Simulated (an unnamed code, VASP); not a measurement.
Two plane-wave programs on Zr4H

```xyz
5
Lattice="-2.9154 2.9154 2.9154 2.9154 -2.9154 2.9154 2.9154 2.9154 -2.9154" Properties=species:S:1:pos:R:3 pbc="T T T"
Zr    1.4577    1.4577   -1.4577
Zr    1.4577   -1.4577    1.4577
Zr   -1.4577    1.4577    1.4577
Zr    1.4577    1.4577    1.4577
H     0.0000    0.0000    0.0000
```

Change from the starting cell: species swapped into the MnGa4 type (Im-3m, No. 229).

Alike in both runs: functional PBE; k mesh 10 × 10 × 10; occupations gaussian, width 0.1 eV; no spin polarisation.

The unnamed code relaxed the structure, and its values are those at the end. VASP's run is a single point on that final structure, the one shown.

```csv
,VASP,unnamed code
version,VASP 6.6.1,unnamed code
potentials or method,"VASP PAW PBE potentials, release 64 (Zr_sv, H)","scalar-relativistic, plane waves, PAW"
plane-wave cutoff (eV),520,420
valence electrons in the cell,49,49
```

|  | VASP | unnamed code | unnamed code less VASP |
| --- | --- | --- | --- |
| gap on the k mesh at the Fermi level (eV) | none | none | - |
| pressure (GPa) | 0.0 | 0.0 | -0.03 |

A gap of «none» marks a metal or a gap that the smearing closes.

Time and hardware:

|  | unnamed code | VASP |
| --- | --- | --- |
| wall time | 34 s | not given |
| run on | 1 thread | 1 core |
| processor | Arm Neoverse V1 | virtual AMD Turin |
| launch command | `dft run input.yaml --threads 1 --pin off --max-ram 2560MiB --backend cpu --events-out ev --progress --plain --runs-dir out` | `mpirun -np 1 vasp_std > vasp.out` |

Each run was timed once on a host shared with other jobs, which can slow it. The unnamed code's time covers its whole relaxation, of 4 steps. The unnamed code was a development build.
